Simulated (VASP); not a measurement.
# CoSi (P2_13) in VASP: single point with PBEsol

Aim: the single point of CoSi with PBEsol.

Everything below comes from runs of VASP 6.6.1. Logs are shortened: lines on timing, memory, paths and dates and some standing lists are left out, and cuts for length are marked.

**1. The cell of the first run**

Symmetry: P2_13, No. 198, cubic system. The conventional cell has a = 4.386 Å, b = 4.386 Å, c = 4.386 Å, α = 90.00°, β = 90.00°, γ = 90.00°. Within 3.0 Å of Co (site symmetry 3) lie 7 Si at 2.30 to 2.40 Å and 6 Co at 2.70 Å. Si (site symmetry 3) has 7 Co at 2.30 to 2.40 Å and 6 Si at 2.71 Å within 3.0 Å.

**2. Single point, PBEsol**

POSCAR reads:

```
CoSi
1.0
    4.3858255212      0.0000000000      0.0000000000
    0.0000000000      4.3858255212      0.0000000000
    0.0000000000      0.0000000000      4.3858255212
Co Si
4 4
Direct
    0.1456446743      0.1456446743      0.1456446743
    0.3543553257      0.8543553257      0.6456446743
    0.6456446743      0.3543553257      0.8543553257
    0.8543553257      0.6456446743      0.3543553257
    0.8433288509      0.8433288509      0.8433288509
    0.6566711491      0.1566711491      0.3433288509
    0.3433288509      0.6566711491      0.1566711491
    0.1566711491      0.3433288509      0.6566711491
```

INCAR.step1 reads:

```
SYSTEM = CoSi
PREC = Accurate ; ENCUT = 520
EDIFF = 1E-6 ; ISMEAR = 0
SIGMA = 0.1 ; LREAL = .FALSE.
LASPH = .TRUE. ; NELM = 100
ALGO = Normal ; ISIF = 2
LWAVE = .FALSE. ; LCHARG = .TRUE.
LMAXMIX = 4 ; GGA = PS
NBANDS = 36
```

KPOINTS.step1 reads:

```
Automatic mesh
0
G
  8 8 8
  0 0 0
```

INCAR.step2 reads:

```
SYSTEM = CoSi
PREC = Accurate ; ENCUT = 520
EDIFF = 1E-6 ; ISMEAR = -5
SIGMA = 0.1 ; LREAL = .FALSE.
LASPH = .TRUE. ; NELM = 100
ALGO = Normal ; ISIF = 2
LWAVE = .FALSE. ; LCHARG = .FALSE.
LMAXMIX = 4 ; GGA = PS
LORBIT = 11 ; NBANDS = 36
NEDOS = 2001 ; ICHARG = 11
```

KPOINTS.step2 reads:

```
Automatic mesh
0
G
  12 12 12
  0 0 0
```

Potentials or basis: VASP PAW PBE potentials, release 64 (Co, Si).

Launch:

```console
$ cat potpaw_PBE.64/Co/POTCAR potpaw_PBE.64/Si/POTCAR > POTCAR
$ cp INCAR.step1 INCAR
$ cp KPOINTS.step1 KPOINTS
$ mpirun -np 1 vasp_std > vasp.out
$ cp INCAR.step2 INCAR
$ cp KPOINTS.step2 KPOINTS
$ mpirun -np 1 vasp_std > vasp.out
```

OUTCAR:

```text
SYSTEM = CoSi
   PREC = Accurate
   ENCUT = 520
   EDIFF = 1E-6
   ISMEAR = -5
   LREAL = .FALSE.
   LASPH = .TRUE.
   NELM = 100
   ISIF = 2
   GGA = PS
   LORBIT = 11
   ICHARG = 11

 ion  position               nearest neighbor table
   1  0.146  0.146  0.146-   5 2.30   6 2.31   7 2.31   8 2.31   7 2.40   8 2.40   6 2.40   3 2.70
                             4 2.70   2 2.70   2 2.70   4 2.70   3 2.70
   2  0.354  0.854  0.646-   6 2.30   5 2.31   7 2.31   8 2.31   7 2.40   8 2.40   5 2.40   1 2.70
                             1 2.70   3 2.70   3 2.70   4 2.70   4 2.70
   3  0.646  0.354  0.854-   7 2.30   6 2.31   5 2.31   8 2.31   8 2.40   6 2.40   5 2.40   1 2.70
                             4 2.70   2 2.70   2 2.70   4 2.70   1 2.70
   4  0.854  0.646  0.354-   8 2.30   6 2.31   7 2.31   5 2.31   6 2.40   5 2.40   7 2.40   1 2.70
                             3 2.70   2 2.70   1 2.70   2 2.70   3 2.70
   5  0.843  0.843  0.843-   1 2.30   2 2.31   3 2.31   4 2.31   3 2.40   4 2.40   2 2.40   6 2.71
                             7 2.71   8 2.71   6 2.71   8 2.71   7 2.71
   6  0.657  0.157  0.343-   2 2.30   1 2.31   3 2.31   4 2.31   3 2.40   4 2.40   1 2.40   8 2.71
                             5 2.71   5 2.71   7 2.71   7 2.71   8 2.71
   7  0.343  0.657  0.157-   3 2.30   2 2.31   1 2.31   4 2.31   4 2.40   2 2.40   1 2.40   8 2.71
                             5 2.71   8 2.71   6 2.71   6 2.71   5 2.71
   8  0.157  0.343  0.657-   4 2.30   2 2.31   3 2.31   1 2.31   2 2.40   1 2.40   3 2.40   7 2.71
                             5 2.71   7 2.71   5 2.71   6 2.71   6 2.71

  LATTYP: Found a simple cubic cell.
 ALAT       =     4.3858255212

  Lattice vectors:

 A1 = (   4.3858255212,   0.0000000000,   0.0000000000)
 A2 = (   0.0000000000,   4.3858255212,   0.0000000000)
 A3 = (   0.0000000000,   0.0000000000,   4.3858255212)

Analysis of symmetry for initial positions (statically):
=====================================================================
 Subroutine PRICEL returns:
 Original cell was already a primitive cell.

 Routine SETGRP: Setting up the symmetry group for a
 simple cubic supercell.

 Subroutine GETGRP returns: Found 12 space group operations
 (whereof  3 operations were pure point group operations)
 out of a pool of 48 trial point group operations.

The static configuration has the point symmetry C_3 .
 The point group associated with its full space group is T   .

Analysis of symmetry for dynamics (positions and initial velocities):
=====================================================================
 Subroutine PRICEL returns:
 Original cell was already a primitive cell.

 Routine SETGRP: Setting up the symmetry group for a
 simple cubic supercell.

 Subroutine GETGRP returns: Found 12 space group operations
 (whereof  3 operations were pure point group operations)
 out of a pool of 48 trial point group operations.

The dynamic configuration has the point symmetry C_3 .
 The point group associated with its full space group is T   .

 Subroutine INISYM returns: Found 12 space group operations
 (whereof  3 operations are pure point group operations),
 and found     1 'primitive' translations

----------------------------------------------------------------------------------------

                                     Primitive cell

  volume of cell :      84.3634

  direct lattice vectors                    reciprocal lattice vectors
     4.385825521  0.000000000  0.000000000     0.228007246  0.000000000  0.000000000
     0.000000000  4.385825521  0.000000000     0.000000000  0.228007246  0.000000000
     0.000000000  0.000000000  4.385825521     0.000000000  0.000000000  0.228007246

  length of vectors
     4.385825521  4.385825521  4.385825521     0.228007246  0.228007246  0.228007246

  position of ions in fractional coordinates (direct lattice)
     0.145644674  0.145644674  0.145644674
     0.354355326  0.854355326  0.645644674
     0.645644674  0.354355326  0.854355326
     0.854355326  0.645644674  0.354355326
     0.843328851  0.843328851  0.843328851
     0.656671149  0.156671149  0.343328851
     0.343328851  0.656671149  0.156671149
     0.156671149  0.343328851  0.656671149

  ion indices of the primitive-cell ions
   primitive index   ion index
                 1           1
                 2           2
                 3           3
[... 24 lines left out ...]
  Shift w.r.t. Gamma in fractional coordinates (k-lattice)
     0.000000000  0.000000000  0.000000000

 TETIRR: Found   1645 inequivalent tetrahedra from    10368

 Subroutine IBZKPT returns following result:
 ===========================================

 Found    119 irreducible k-points:

 Following reciprocal coordinates:
            Coordinates               Weight
  0.000000  0.000000  0.000000      1.000000
  0.083333  0.000000  0.000000      6.000000
  0.166667  0.000000  0.000000      6.000000
  0.250000  0.000000  0.000000      6.000000
  0.333333  0.000000  0.000000      6.000000
  0.416667  0.000000  0.000000      6.000000
[... 16 lines left out ...]
 -0.166667  0.333333  0.000000     12.000000
  0.416667  0.166667  0.000000     12.000000
 [... further k-points ...]
   k-points           NKPTS =    119   k-points in BZ     NKDIM =    119   number of bands    NBANDS=     36
   number of dos      NEDOS =   2001   number of ions     NIONS =      8
   total plane-waves  NPLWV =  46656
   dimension x,y,z NGX =    36 NGY =   36 NGZ =   36
   dimension x,y,z NGXF=    72 NGYF=   72 NGZF=   72
   ions per type =               4   4
   NGX,Y,Z   is equivalent  to a cutoff of  13.65, 13.65, 13.65 a.u.
   NGXF,Y,Z  is equivalent  to a cutoff of  27.29, 27.29, 27.29 a.u.
 SYSTEM =  CoSi
   PREC   = accura    normal or accurate (medium, high low for compatibility)
   ISTART =      0    job   : 0-new  1-cont  2-samecut
   ICHARG =     11    charge: 1-file 2-atom 10-const
   ISPIN  =      1    spin polarized calculation?
   LNONCOLLINEAR =      F non collinear calculations
   LSORBIT =      F    spin-orbit coupling
   LASPH  =      T    aspherical Exc in radial PAW
   ENCUT  =  520.0 eV  38.22 Ry    6.18 a.u.   8.15  8.15  8.15*2*pi/ulx,y,z
   NELM   =    100;   NELMIN=  2; NELMDL=  0     # of ELM steps
   EDIFF  = 0.1E-05   stopping-criterion for ELM
   LREAL  =      F    real-space projection
   EDIFFG = 0.1E-04   stopping-criterion for IOM
   NSW    =      0    number of steps for IOM
   IBRION =     -1    ionic relax: 0-MD 1-quasi-New 2-CG
   NFREE  =      0    steps in history (QN), initial steepest desc. (CG)
   ISIF   =      2    stress and relaxation
   ISYM   =      2    0-nonsym 1-usesym 2-fastsym
   POTIM  = 0.5000    time-step for ionic-motion
   TEBEG  =    0.0;   TEEND  =   0.0 temperature during run
   PSTRESS=    0.0 pullay stress
   NELECT =      52.0000    total number of electrons
   NUPDOWN=      -1.0000    fix difference up-down
   EMIN   =  10.00;   EMAX   =-10.00  energy-range for DOS
   EFERMI =   0.00;   METHOD = LEGACY
   ISMEAR =    -5;   SIGMA  =   0.10  broadening in eV -4-tet -1-fermi 0-gaus
   EFERMI_NEDOS =   21; number of points for ismear=-14 and -15
   IALGO  =     38    algorithm
   IMIX   =      4    mixing-type and parameters
     AMIX     =   0.40;   BMIX     =  1.00
     AMIX_MAG =   1.60;   BMIX_MAG =  1.00
  volume/ion in A,a.u.               =      10.55        71.16
  Fermi-wavevector in a.u.,A,eV,Ry     =   1.393236  2.632834 26.410347  1.941106
  Thomas-Fermi vector in A             =   2.516901
   LORBIT       =     11    0 simple, 1 ext, 2 COOP (PROOUT), +10 PAW based schemes
   GGA     = PS    functional components
   LHFCALC =     F    Hartree Fock is set to
   AEXX    =    0.0000 exact exchange contribution
   IVDW    =     0    specifies the selected vdW correction
   LEPSILON=     F    determine dielectric tensor
   LRPA    =     F    only Hartree local field effects (RPA)
 non-spin polarized calculation
 Fermi weights with tetrahedron method with Bloechl corrections
  energy-cutoff  :      520.00
  volume of cell :       84.36
 maximum number of plane-waves:      2301
 NGX is ok and might be reduce to    36

 number of electron      51.9999987 magnetization

 Free energy of the ion-electron system (eV)
  ---------------------------------------------------
  ext. energy  EPLUGINS =         0.00000000
  ---------------------------------------------------
  free energy    TOTEN  =       -59.82381145 eV

  energy without entropy =      -59.82381145  energy(sigma->0) =      -59.82381145

 E-fermi :  12.4476     XC(G=0): -13.1293

 val. band max:       12.4674632124   @ k =   0.0000   0.0000   0.0000
 cond. band min:      12.4455196691   @ k =   0.0833   0.0000   0.0000
 fundamental gap:     -0.0219435433
 Fermi energy:        12.4475574738

 k-point     1 :       0.0000    0.0000    0.0000
  band No.  band energies     occupation
      1      -1.4551      2.00000
      2       4.1581      2.00000
      3       4.1581      2.00000
      4       4.1581      2.00000
      5       6.8349      2.00000
      6       6.8349      2.00000
[... 925 lines left out ...]
     35      17.0028      0.00000
     36      18.8571      0.00000

 [... further k-points ...]

------------------------ aborting loop because EDIFF is reached ----------------------------------------

  FORCE on cell =-STRESS in cart. coord.  units (eV):
  Direction    XX          YY          ZZ          XY          YZ          ZX
  --------------------------------------------------------------------------------------
  -------------------------------------------------------------------------------------
  Total        0.0011048      0.0011048      0.0011048      0.0000000      0.0000000      0.0000000
  in kB        0.0209809      0.0209809      0.0209809      0.0000000      0.0000000      0.0000000
  external PRESSURE =       0.0209809 kB  Pullay stress =       0.0000000 kB

 VOLUME and BASIS-vectors are now :
 -----------------------------------------------------------------------------
  energy-cutoff  :      520.00
  volume of cell :       84.36
      direct lattice vectors                 reciprocal lattice vectors
     4.385825521  0.000000000  0.000000000     0.228007246  0.000000000  0.000000000
     0.000000000  4.385825521  0.000000000     0.000000000  0.228007246  0.000000000
     0.000000000  0.000000000  4.385825521     0.000000000  0.000000000  0.228007246

 POSITION                                       TOTAL-FORCE (eV/Angst)
 -----------------------------------------------------------------------------------
      0.63877      0.63877      0.63877         0.005344      0.005344      0.005344
      1.55414      3.74705      2.83168        -0.005344     -0.005344      0.005344
      2.83168      1.55414      3.74705         0.005344     -0.005344     -0.005344
      3.74705      2.83168      1.55414        -0.005344      0.005344     -0.005344
      3.69869      3.69869      3.69869         0.000732      0.000732      0.000732
      2.88005      0.68713      1.50578        -0.000732     -0.000732      0.000732
      1.50578      2.88005      0.68713         0.000732     -0.000732     -0.000732
      0.68713      1.50578      2.88005        -0.000732      0.000732     -0.000732
 -----------------------------------------------------------------------------------
    total drift:                                0.000000      0.000000      0.000000

  FREE ENERGIE OF THE ION-ELECTRON SYSTEM (eV)
  ---------------------------------------------------
  free  energy   TOTEN  =       -59.8238114541 eV

  energy  without entropy=      -59.8238114541  energy(sigma->0) =      -59.82381145

 total charge

# of ion       s       p       d       tot
------------------------------------------
    1        0.452   0.653   7.599   8.704
    2        0.452   0.653   7.599   8.704
    3        0.452   0.653   7.599   8.704
    4        0.452   0.653   7.599   8.704
    5        0.725   0.903   0.000   1.628
    6        0.725   0.903   0.000   1.628
    7        0.725   0.903   0.000   1.628
    8        0.725   0.903   0.000   1.628
--------------------------------------------------
tot          4.707   6.224  30.394  41.325
```

It took 3.8 min on 1 thread of Intel Xeon Platinum 8488C (Sapphire Rapids), shared host; peak memory 0.39 GiB.

Results:

```yaml
Valence_electrons_inside_the_program's_atomic_spheres: Co 8.70; Si 1.63
```

Caveat: the PAW data sets were made with another functional, which shifts forces and pressure a little; the run has no spin polarisation; tetrahedron occupations give inexact forces and stress in metals. Spin polarisation is off, so any magnetic state and its effect on volume and gap are missing.
